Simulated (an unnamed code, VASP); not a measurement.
## RbY2: VASP beside the unnamed code

```
Rb Y
1.0
     0.00000    3.58925    3.58925
     3.58925    0.00000    3.58925
     3.58925    3.58925    0.00000
Rb Y
1 2
Direct
  0.00000 0.00000 0.00000
  0.25000 0.25000 0.25000
  0.75000 0.75000 0.75000
```

Alike in both runs: task relaxation of cell and atoms; functional PBE; k mesh 4 × 4 × 4; occupations gaussian, width 0.1 eV; no spin polarisation.

```csv
,VASP,unnamed code
version,VASP 6.6.1,unnamed code
potentials or method,"VASP PAW PBE potentials, release 64 (Rb_sv, Y_sv), cutoff 600 eV","scalar-relativistic, plane waves, PAW"
valence electrons in the cell,31,31
```

The unnamed code gave:

| Quantity | Value |
| --- | --- |
| gap on the k mesh at the Fermi level, each at its own relaxed structure (eV) | none |
| relaxed volume (Å³/atom) | 45.08 |
| relaxed length of the cell vector where the two differ most in proportion (Å) | 5.762 |

Which values does VASP return?

gap on the k mesh at the Fermi level, each at its own relaxed structure (eV): none; relaxed volume (Å³/atom): 44.92; relaxed length of the cell vector where the two differ most in proportion (Å): 5.755.

A gap of «none» marks a metal or a gap that the smearing closes.

The k mesh is coarse, so the values compare programs but aren't converged. Noted on VASP's run: the volume moved by over 15 %.

Time and hardware:

|  | VASP | unnamed code |
| --- | --- | --- |
| wall time | not given | 7.4 s |
| run on | 1 core | 1 thread |
| processor | AMD EPYC 9R45 (Zen 5) | Arm Neoverse V1 |
| launch command | `mpirun -np 1 vasp_std > vasp.out` | `dft run input.yaml --threads 1 --pin off --max-ram 2560MiB --backend cpu --events-out ev --progress --plain --runs-dir out` |

Each time is that of a single run on a shared host, so it is rough. The unnamed code's time covers its whole relaxation, of 5 steps. The unnamed code was a development build.
